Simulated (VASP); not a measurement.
# PtS2 in VASP: single point with LDA

Aim: the single point of PtS2 with LDA.

All numbers are computed with VASP 6.6.1; they aren't measurements. Logs are shortened: lines on timing, memory, paths and dates and some standing lists are left out, and cuts for length are marked.

## Step 1: The cell of the first run

The cell holds a sheet with vacuum, 3 atoms: a = 3.513 Å, b = 3.513 Å, c = 28.720 Å, α = 90.00°, β = 90.00°, γ = 120.00°.

## Step 2: Single point, LDA

Input file INCAR:

```
PREC = Accurate
ENCUT = 400
EDIFF = 1E-6
ISMEAR = 0
SIGMA = 0.03
LREAL = F
LASPH = T
NELM = 120
ALGO = Normal
ISIF = 2
LWAVE = F
LCHARG = F
LDIPOL = T
IDIPOL = 3
DIPOL = 0.5 0.5 0.287
GGA = CA
NBANDS = 18
GGA_COMPAT = F
NELMDL = -8
```

Input file KPOINTS:

```
regular mesh
0
Gamma
  12 12 1
```

Input file POSCAR:

```
PtS2
1.0
    3.5131120067      0.0000000000      0.0000000000
   -1.7565560033      3.0424442441      0.0000000000
    0.0000000000      0.0000000000     28.7200000024
S Pt
2 1
Direct
    0.3333333333      0.6666666667      0.2443480906
    0.6666666667      0.3333333333      0.3287716866
    0.0000000000      0.0000000000      0.2865598886
```

Potentials or basis: VASP PAW LDA potentials, release 64 (S, Pt).

Started as:

```console
cat potpaw_LDA.64/S/POTCAR potpaw_LDA.64/Pt/POTCAR > POTCAR
mpirun -np 1 vasp_std > vasp.out
```

OUTCAR:

```text
PREC = Accurate
   ENCUT = 400
   EDIFF = 1E-6
   ISMEAR = 0
   LREAL = F
   LASPH = T
   NELM = 120
   ISIF = 2
   GGA = CA
   NELMDL = -8

 ion  position               nearest neighbor table
   1  0.333  0.667  0.244-   3 2.36   3 2.36   3 2.36
   2  0.667  0.333  0.329-   3 2.36   3 2.36   3 2.36
   3  0.000  0.000  0.287-   2 2.36   1 2.36   2 2.36   1 2.36   2 2.36   1 2.36

  LATTYP: Found a hexagonal cell.
 ALAT       =     3.5131120067
 C/A-ratio  =     8.1750880552

  Lattice vectors:

 A1 = (   3.5131120067,   0.0000000000,   0.0000000000)
 A2 = (  -1.7565560033,   3.0424442441,   0.0000000000)
 A3 = (   0.0000000000,   0.0000000000,  28.7200000024)

Analysis of symmetry for initial positions (statically):
=====================================================================
 Subroutine PRICEL returns:
 Original cell was already a primitive cell.

 Routine SETGRP: Setting up the symmetry group for a
 hexagonal supercell.

 Subroutine GETGRP returns: Found 12 space group operations
 (whereof  6 operations were pure point group operations)
 out of a pool of 24 trial point group operations.

The static configuration has the point symmetry C_3v.
 The point group associated with its full space group is D_3d.

Analysis of symmetry for dynamics (positions and initial velocities):
=====================================================================
 Subroutine PRICEL returns:
 Original cell was already a primitive cell.

 Routine SETGRP: Setting up the symmetry group for a
 hexagonal supercell.

 Subroutine GETGRP returns: Found 12 space group operations
 (whereof  6 operations were pure point group operations)
 out of a pool of 24 trial point group operations.

The dynamic configuration has the point symmetry C_3v.
 The point group associated with its full space group is D_3d.

 Subroutine INISYM returns: Found 12 space group operations
 (whereof  6 operations are pure point group operations),
 and found     1 'primitive' translations

----------------------------------------------------------------------------------------

                                     Primitive cell

  volume of cell :     306.9722

  direct lattice vectors                    reciprocal lattice vectors
     3.513112007  0.000000000  0.000000000     0.284647913  0.164341549  0.000000000
    -1.756556003  3.042444244  0.000000000     0.000000000  0.328683098  0.000000000
     0.000000000  0.000000000 28.720000002     0.000000000  0.000000000  0.034818942

  length of vectors
     3.513112007  3.513112007 28.720000002     0.328683098  0.328683098  0.034818942

  position of ions in fractional coordinates (direct lattice)
     0.333333333  0.666666667  0.244348091
     0.666666667  0.333333333  0.328771687
     0.000000000  0.000000000  0.286559889

  ion indices of the primitive-cell ions
   primitive index   ion index
                 1           1
                 2           2
                 3           3

----------------------------------------------------------------------------------------

 KPOINTS: regular mesh

Automatic generation of k-mesh.
 Grid dimensions read from file:
 generate k-points for:   12   12    1

 Generating k-lattice:

  Cartesian coordinates                     Fractional coordinates (reciprocal lattice)
     0.023720659  0.013695129  0.000000000     0.083333333  0.000000000  0.000000000
     0.000000000  0.027390258  0.000000000     0.000000000  0.083333333  0.000000000
     0.000000000  0.000000000  0.034818942     0.000000000  0.000000000  1.000000000

  Length of vectors
     0.027390258  0.027390258  0.034818942

  Shift w.r.t. Gamma in fractional coordinates (k-lattice)
     0.000000000  0.000000000  0.000000000

 Subroutine IBZKPT returns following result:
 ===========================================

 Found     19 irreducible k-points:

 Following reciprocal coordinates:
            Coordinates               Weight
  0.000000  0.000000  0.000000      1.000000
  0.083333  0.000000  0.000000      6.000000
  0.166667  0.000000  0.000000      6.000000
  0.250000  0.000000  0.000000      6.000000
  0.333333  0.000000  0.000000      6.000000
  0.416667  0.000000  0.000000      6.000000
[... 11 lines left out ...]
  0.333333  0.250000  0.000000     12.000000
  0.333333  0.333333  0.000000      2.000000
   k-points           NKPTS =     19   k-points in BZ     NKDIM =     19   number of bands    NBANDS=     18
   number of dos      NEDOS =    301   number of ions     NIONS =      3
   total plane-waves  NPLWV = 110592
   dimension x,y,z NGX =    24 NGY =   24 NGZ =  192
   dimension x,y,z NGXF=    48 NGYF=   48 NGZF=  384
   ions per type =               2   1
   NGX,Y,Z   is equivalent  to a cutoff of  11.36, 11.36, 11.11 a.u.
   NGXF,Y,Z  is equivalent  to a cutoff of  22.71, 22.71, 22.23 a.u.
 SYSTEM =  unknown system
   PREC   = accura    normal or accurate (medium, high low for compatibility)
   ISTART =      0    job   : 0-new  1-cont  2-samecut
   ICHARG =      2    charge: 1-file 2-atom 10-const
   ISPIN  =      1    spin polarized calculation?
   LNONCOLLINEAR =      F non collinear calculations
   LSORBIT =      F    spin-orbit coupling
   LASPH  =      T    aspherical Exc in radial PAW
   ENCUT  =  400.0 eV  29.40 Ry    5.42 a.u.   5.73  5.73 46.84*2*pi/ulx,y,z
   NELM   =    120;   NELMIN=  2; NELMDL= -8     # of ELM steps
   EDIFF  = 0.1E-05   stopping-criterion for ELM
   LREAL  =      F    real-space projection
   EDIFFG = 0.1E-04   stopping-criterion for IOM
   NSW    =      0    number of steps for IOM
   IBRION =     -1    ionic relax: 0-MD 1-quasi-New 2-CG
   NFREE  =      0    steps in history (QN), initial steepest desc. (CG)
   ISIF   =      2    stress and relaxation
   ISYM   =      2    0-nonsym 1-usesym 2-fastsym
   POTIM  = 0.5000    time-step for ionic-motion
   TEBEG  =    0.0;   TEEND  =   0.0 temperature during run
   PSTRESS=    0.0 pullay stress
   NELECT =      22.0000    total number of electrons
   NUPDOWN=      -1.0000    fix difference up-down
   EMIN   =  10.00;   EMAX   =-10.00  energy-range for DOS
   EFERMI =   0.00;   METHOD = LEGACY
   ISMEAR =     0;   SIGMA  =   0.03  broadening in eV -4-tet -1-fermi 0-gaus
   EFERMI_NEDOS =   21; number of points for ismear=-14 and -15
   IALGO  =     38    algorithm
   IMIX   =      4    mixing-type and parameters
     AMIX     =   0.40;   BMIX     =  1.00
     AMIX_MAG =   1.60;   BMIX_MAG =  1.00
  volume/ion in A,a.u.               =     102.32       690.52
  Fermi-wavevector in a.u.,A,eV,Ry     =   0.680011  1.285035  6.291540  0.462415
  Thomas-Fermi vector in A             =   1.758377
   LORBIT       =      0    0 simple, 1 ext, 2 COOP (PROOUT), +10 PAW based schemes
   GGA     = CA    functional components
   LHFCALC =     F    Hartree Fock is set to
   AEXX    =    0.0000 exact exchange contribution
   IVDW    =     0    specifies the selected vdW correction
   LEPSILON=     F    determine dielectric tensor
   LRPA    =     F    only Hartree local field effects (RPA)
 non-spin polarized calculation
 Gauss-broadening in eV      SIGMA  =   0.03
  energy-cutoff  :      400.00
  volume of cell :      306.97
 maximum number of plane-waves:      5608
 NGX is ok and might be reduce to    24

 dipolmoment           0.000000      0.000000     -0.000000 electrons x Angstroem

 number of electron      21.9999997 magnetization

 dipolmoment           0.000000      0.000000      0.000000 electrons x Angstroem

 Free energy of the ion-electron system (eV)
  ---------------------------------------------------
  ext. energy  EPLUGINS =         0.00000000
  ---------------------------------------------------
  free energy    TOTEN  =       -17.98924624 eV

  energy without entropy =      -17.98924624  energy(sigma->0) =      -17.98924624

 E-fermi :  -4.1246     XC(G=0):  -2.3649

 val. band max:       -4.3200635266   @ k =   0.1667   0.1667   0.0000
 cond. band min:      -2.5466539077   @ k =   0.2500   0.0000   0.0000
 fundamental gap:      1.7734096188
 Fermi energy:        -4.1246463737

 k-point     1 :       0.0000    0.0000    0.0000
  band No.  band energies     occupation
      1     -18.6356      2.00000
      2     -16.1703      2.00000
      3     -10.2437      2.00000
      4     -10.2437      2.00000
      5      -9.8078      2.00000
      6      -7.4210      2.00000
[... 10 lines left out ...]
     17       2.1882      0.00000
     18       2.5751      0.00000

 k-point     2 :       0.0833    0.0000    0.0000
  band No.  band energies     occupation
      1     -18.5421      2.00000
      2     -16.1959      2.00000
      3     -10.2311      2.00000
      4     -10.1856      2.00000
      5      -9.7245      2.00000
      6      -7.5595      2.00000
[... 10 lines left out ...]
     17       2.3071      0.00000
     18       2.6981      0.00000

 k-point     3 :       0.1667    0.0000    0.0000
  band No.  band energies     occupation
      1     -18.2725      2.00000
      2     -16.2656      2.00000
      3     -10.1774      2.00000
      4     -10.0298      2.00000
      5      -9.4875      2.00000
      6      -8.0066      2.00000
[... 10 lines left out ...]
     17       2.6586      0.00000
     18       2.9605      0.00000

 k-point     4 :       0.2500    0.0000    0.0000
  band No.  band energies     occupation
      1     -17.8638      2.00000
      2     -16.3589      2.00000
      3     -10.0881      2.00000
      4      -9.8361      2.00000
      5      -9.2008      2.00000
      6      -8.6194      2.00000
[... 10 lines left out ...]
     17       3.2288      0.00000
     18       3.5173      0.00000

 k-point     5 :       0.3333    0.0000    0.0000
  band No.  band energies     occupation
      1     -17.3952      2.00000
      2     -16.4418      2.00000
      3     -10.2598      2.00000
      4      -9.6915      2.00000
      5      -9.2535      2.00000
      6      -8.5183      2.00000
[... 10 lines left out ...]
     17       3.5859      0.00000
     18       4.0277      0.00000

 k-point     6 :       0.4167    0.0000    0.0000
  band No.  band energies     occupation
      1     -17.0183      2.00000
      2     -16.4667      2.00000
      3     -10.7911      2.00000
      4      -9.6329      2.00000
      5      -8.9531      2.00000
      6      -8.2549      2.00000
[... 10 lines left out ...]
     17       4.2515      0.00000
     18       5.0227      0.00000

 k-point     7 :       0.5000    0.0000    0.0000
  band No.  band energies     occupation
      1     -16.8921      2.00000
      2     -16.4420      2.00000
      3     -11.0401      2.00000
      4      -9.6222      2.00000
      5      -8.6038      2.00000
      6      -8.3416      2.00000
[... 10 lines left out ...]
     17       4.8025      0.00000
     18       5.5712      0.00000

 k-point     8 :       0.0833    0.0833    0.0000
  band No.  band energies     occupation
      1     -18.3604      2.00000
      2     -16.2436      2.00000
      3     -10.1935      2.00000
      4     -10.0822      2.00000
      5      -9.5652      2.00000
      6      -7.7551      2.00000
[... 10 lines left out ...]
     17       2.7292      0.00000
     18       2.9566      0.00000
[... 124 lines left out ...]
     17       4.3494      0.00000
     18       4.4513      0.00000

 k-point    15 :       0.3333    0.1667    0.0000
  band No.  band energies     occupation
      1     -16.8539      2.00000
      2     -16.5073      2.00000
      3     -10.5223      2.00000
      4      -9.7519      2.00000
      5      -8.8990      2.00000
      6      -8.1815      2.00000
[... 10 lines left out ...]
     17       4.6118      0.00000
     18       5.2944      0.00000

 k-point    16 :       0.4167    0.1667    0.0000
  band No.  band energies     occupation
      1     -16.7465      2.00000
      2     -16.4801      2.00000
      3     -10.7239      2.00000
      4      -9.7466      2.00000
      5      -8.7480      2.00000
      6      -8.1306      2.00000
[... 10 lines left out ...]
     17       4.7537      0.00000
     18       5.0108      0.00000

 k-point    17 :       0.2500    0.2500    0.0000
  band No.  band energies     occupation
      1     -16.8381      2.00000
      2     -16.5319      2.00000
      3     -10.2348      2.00000
      4      -9.7766      2.00000
      5      -9.1381      2.00000
      6      -8.2440      2.00000
[... 10 lines left out ...]
     17       5.0393      0.00000
     18       5.2298      0.00000

 k-point    18 :       0.3333    0.2500    0.0000
  band No.  band energies     occupation
      1     -16.6332      2.00000
      2     -16.5299      2.00000
      3     -10.3403      2.00000
      4      -9.7969      2.00000
      5      -9.2792      2.00000
      6      -8.0328      2.00000
[... 10 lines left out ...]
     17       5.0537      0.00000
     18       5.4931      0.00000

 k-point    19 :       0.3333    0.3333    0.0000
  band No.  band energies     occupation
      1     -16.5435      2.00000
      2     -16.5435      2.00000
      3      -9.9686      2.00000
      4      -9.8165      2.00000
      5      -9.8165      2.00000
      6      -7.9360      2.00000
[... 10 lines left out ...]
     17       4.9887      0.00000
     18       5.1321      0.00000

------------------------ aborting loop because EDIFF is reached ----------------------------------------

 vacuum level on the upper side and lower side of the slab       (xc-potential included)        -0.007        -0.007

  FORCE on cell =-STRESS in cart. coord.  units (eV):
  Direction    XX          YY          ZZ          XY          YZ          ZX
  --------------------------------------------------------------------------------------
  -------------------------------------------------------------------------------------
  Total       -0.0264986     -0.0264986     -0.0214318     -0.0000000     -0.0000000      0.0000000
  in kB       -0.1383041     -0.1383041     -0.1118587     -0.0000000     -0.0000000      0.0000000
  external PRESSURE =      -0.1294890 kB  Pullay stress =       0.0000000 kB

 VOLUME and BASIS-vectors are now :
 -----------------------------------------------------------------------------
  energy-cutoff  :      400.00
  volume of cell :      306.97
      direct lattice vectors                 reciprocal lattice vectors
     3.513112007  0.000000000  0.000000000     0.284647913  0.164341549  0.000000000
    -1.756556003  3.042444244  0.000000000     0.000000000  0.328683098  0.000000000
     0.000000000  0.000000000 28.720000002     0.000000000  0.000000000  0.034818942

 POSITION                                       TOTAL-FORCE (eV/Angst)
 -----------------------------------------------------------------------------------
     -0.00000      2.02830      7.01768        -0.000000      0.000000     -0.000906
      1.75656      1.01415      9.44232         0.000000     -0.000000      0.000906
      0.00000      0.00000      8.23000         0.000000      0.000000      0.000000
 -----------------------------------------------------------------------------------
    total drift:                               -0.000000      0.000000      0.000018

  FREE ENERGIE OF THE ION-ELECTRON SYSTEM (eV)
  ---------------------------------------------------
  free  energy   TOTEN  =       -17.9892462406 eV

  energy  without entropy=      -17.9892462406  energy(sigma->0) =      -17.98924624

 vacuum level on the upper side and lower side of the slab         2.197         2.197
```

It took 2.9 min on 1 thread of Intel Xeon (Emerald Rapids), shared host; peak memory 0.28 GiB.

Results:

```
Free energy            : -17.9892 eV
Band gap on the k mesh : 1.77 eV (least direct gap 1.94 eV)
```

Levels at points of the mesh, in eV from the valence-band top:
```csv
k point,band 7,band 8,band 9,band 10,band 11,band 12,band 13,band 14,band 15,band 16
"(0.00, 0.00, 0.00)",-3.10,-0.80,-0.78,-0.27,-0.27,3.38,3.38,5.51,5.71,6.32
"(0.50, 0.00, 0.00)",-2.34,-2.26,-2.12,-1.77,-1.48,2.96,3.13,5.51,6.58,8.35
```

Caveat: spin-orbit coupling is left out, which moves the levels of the heavy elements.
